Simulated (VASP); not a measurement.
The system is Fe.

```
CELL_PARAMETERS angstrom
-1.44300 1.44300 1.44300
1.44300 -1.44300 1.44300
1.44300 1.44300 -1.44300
ATOMIC_POSITIONS crystal
Fe 0.00000 0.00000 0.00000
```

Program: VASP 6.6.1. Alike in all runs: task single point; level PBE+D3(BJ); potentials or basis VASP PAW PBE potentials, release 64 (Fe); cell as given; k mesh 13 × 13 × 13; cutoff (eV) 600; smearing gaussian 0.1 eV.

Order these runs on this cell by their pressure, lowest first.
A. spin collinear, zero start; fixed moment (μB) 0.0
B. spin collinear, ferromagnetic start; fixed moment (μB) 0.7
C. spin collinear, ferromagnetic start; fixed moment (μB) 1.4

A (-31.4 GPa), B (-28.7 GPa), C (-24.9 GPa).

Caveats: the cell stands under tension; the total moment is fixed, so each spin has its own Fermi level and the state may be an excited one (at least some runs); the total moment is fixed, so each spin has its own Fermi level (at least some runs).

Time and hardware: 3 timed runs behind this (PBE+D3(BJ) single point) took 22 to 28 s of wall time each, on one MPI rank of Intel Xeon (Emerald Rapids) or Intel Xeon 8481C. Launch command: `mpirun -np 1 vasp_std > vasp.out`. The hosts were shared with other jobs, which can slow a run.
